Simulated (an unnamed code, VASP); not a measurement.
**ReP in VASP and in the unnamed code**

INCAR

```
SYSTEM = ReP
PREC = Accurate
ENCUT = 600
EDIFF = 1E-6
ISMEAR = 0
SIGMA = 0.05
LREAL = .False.
LASPH = .True.
NELM = 120
ALGO = Normal
ISIF = 2
LWAVE = .False.
LCHARG = .False.
GGA = PE
NBANDS = 13
GGA_COMPAT = .False.
```

The input KPOINTS:

```
Automatic mesh
0
Gamma
  8 8 8
  0 0 0
```

Contents of POSCAR:

```
ReP
1.0
    0.0000000000      2.4567972647      2.4567972647
    2.4567972647      0.0000000000      2.4567972647
    2.4567972647      2.4567972647      0.0000000000
Re P
1 1
Direct
    0.5000000000      0.5000000000      0.5000000000
    0.0000000000      0.0000000000      0.0000000000
```

Input for the unnamed code:

```yaml
crystal:
  lattice:
    - [0.0, 2.4567972647, 2.4567972647]
    - [2.4567972647, 0.0, 2.4567972647]
    - [2.4567972647, 2.4567972647, 0.0]
  atoms:
    - { symbol: Re, position: [0.5, 0.5, 0.5] }
    - { symbol: P, position: [0.0, 0.0, 0.0] }
basis:
  ecutwfc: 420
  ecutrho_ratio: 4
kpoints:
  mp_grid: { grid: [8, 8, 8] }
hamiltonian:
  xc: pbe
scf:
  occupations: { method: gaussian, width: 0.05 }
output:
  forces: true
  stress: true
  eigenvalues: true
```

Alike in both runs: task single point; functional PBE; k mesh 8 × 8 × 8; occupations gaussian, width 0.05 eV; no spin polarisation.

|  | VASP | unnamed code |
| --- | --- | --- |
| version | VASP 6.6.1 | unnamed code |
| potentials or method | VASP PAW PBE potentials, release 64 (Re, P) | scalar-relativistic, plane waves, PAW |
| plane-wave cutoff (eV) | 600 | 420 |
| valence electrons in the cell | 12 | 20 |

```tsv
	VASP	unnamed code	unnamed code less VASP
gap on the k mesh at the Fermi level (eV)	none	none	-
pressure (GPa)	0.9	0.0	-0.92
```

A gap of «none» marks a metal or a gap that the smearing closes. The functional is the same, so the differences come from potentials, cutoffs and numerics. VASP's potentials hold 12 valence electrons a cell and the unnamed code's 20, so a difference there can come from the potentials and not from the codes.

Neither program's run includes spin-orbit coupling.

Cost of the runs:

|  | VASP | unnamed code |
| --- | --- | --- |
| wall time | not given | 0.58 s |
| run on | 1 core | 2 threads |
| processor | Intel Xeon 8259CL | Arm Neoverse V1 |
| launch command | `mpirun -np 1 vasp_std > vasp.out` | `dft run input.yaml --threads 2 --pin off --max-ram 2662MiB --backend cpu --events-out ev --progress --plain --runs-dir out` |

Each time is that of a single run on a host shared with other jobs, which can slow it. A time includes anything else that the run computed. The unnamed code was a development build. These times show the scale of the cost.
